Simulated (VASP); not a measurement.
A run of VASP 6.6.1:

INCAR

```
  PREC = Accurate
  ENCUT = 600
  EDIFF = 1E-6
  ISMEAR = 0
  SIGMA = 0.02
  LREAL = False
  LASPH = True
  NELM = 120
  ALGO = Normal
  ISIF = 2
  LWAVE = False
  LCHARG = False
  GGA = PE
  NBANDS = 20
  GGA_COMPAT = False
```

Contents of KPOINTS:

```
Automatic mesh
0
Gamma
  8 8 8
```

The input POSCAR:

```
CdF2
1.0
    0.0000000000      2.7406016842      2.7406016842
    2.7406016842      0.0000000000      2.7406016842
    2.7406016842      2.7406016842      0.0000000000
Cd F
1 2
Direct
    0.0000000000      0.0000000000      0.0000000000
    0.2500000000      0.2500000000      0.2500000000
    0.7500000000      0.7500000000      0.7500000000
```

Potentials or basis: VASP PAW PBE potentials, release 64 (Cd, F).

Command:

```sh
$ cat potpaw_PBE.64/Cd/POTCAR potpaw_PBE.64/F/POTCAR > POTCAR
$ mpirun -np 1 vasp_std > vasp.out
```

Hardware: 1 thread of AMD EPYC (Zen 3) (shared host).

Problem. Estimate the wall time of this run.

Solution. Wall time 35 s on 1 thread of AMD EPYC (Zen 3), on a shared host, peak memory 0.15 GiB. Counts: scf iterations 14, k points 29.
